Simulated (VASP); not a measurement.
Write the native input for VASP 6.6.1 that does the following.

- Task: single point
- Functional: PBE
- Potentials or basis: VASP PAW PBE potentials, release 64 (Ca_sv, B, Pb_d)
- Cutoff: 500 eV
- k mesh: 4 × 4 × 4
- Occupations: gaussian, width 0.1 eV
- Spin: no spin polarisation
- Dipole correction: no
- Further INCAR settings: ALGO = Normal; EDIFF = 1e-06; NBANDS = 26

The structure of Ca2BPb lies in POSCAR:

```
Ca2BPb
1.0
    3.7845602035      0.0000000000      0.0000000000
    0.0000000000      3.7845602035      0.0000000000
    0.0000000000      0.0000000000      9.3224073826
Ca B Pb
2 1 1
Direct
    0.0000000000      0.0000000000      0.2874608344
    0.0000000000      0.0000000000      0.7125391656
    0.0000000000      0.0000000000      0.0000000000
    0.5000000000      0.5000000000      0.5000000000
```

The cell was generated, and may not be a known phase.

One way to write it, as run:

INCAR

```
ALGO = Normal
EDIFF = 1E-6
ENCUT = 500
GGA = PE
GGA_COMPAT = False
ISIF = 2
ISMEAR = 0
LASPH = True
LCHARG = False
LREAL = False
LWAVE = False
NBANDS = 26
NELM = 120
PREC = Accurate
SIGMA = 0.1
```

KPOINTS

```
k-points
0
Gamma
  4 4 4
```

Potentials or basis: VASP PAW PBE potentials, release 64 (Ca_sv, B, Pb_d).

Launch:

```sh
$ cat potpaw_PBE.64/Ca_sv/POTCAR potpaw_PBE.64/B/POTCAR potpaw_PBE.64/Pb_d/POTCAR > POTCAR
$ mpirun -np 1 vasp_std > vasp.out
```

It gave:

```
Pressure               : 0.0 GPa
Largest force          : 0.017 eV/Å
Band gap on the k mesh : zero (an odd number of electrons rules out a gap without spin polarisation)
```

Caveat: the k points lie up to 0.42 Å⁻¹ apart, too coarse for converged energies and pressures of a metal; spin-orbit coupling is left out, which moves the levels of the heavy elements.

Run time: 69 s on 1 thread of Intel Xeon 8481C, with other jobs on the host, peak memory 0.25 GiB.
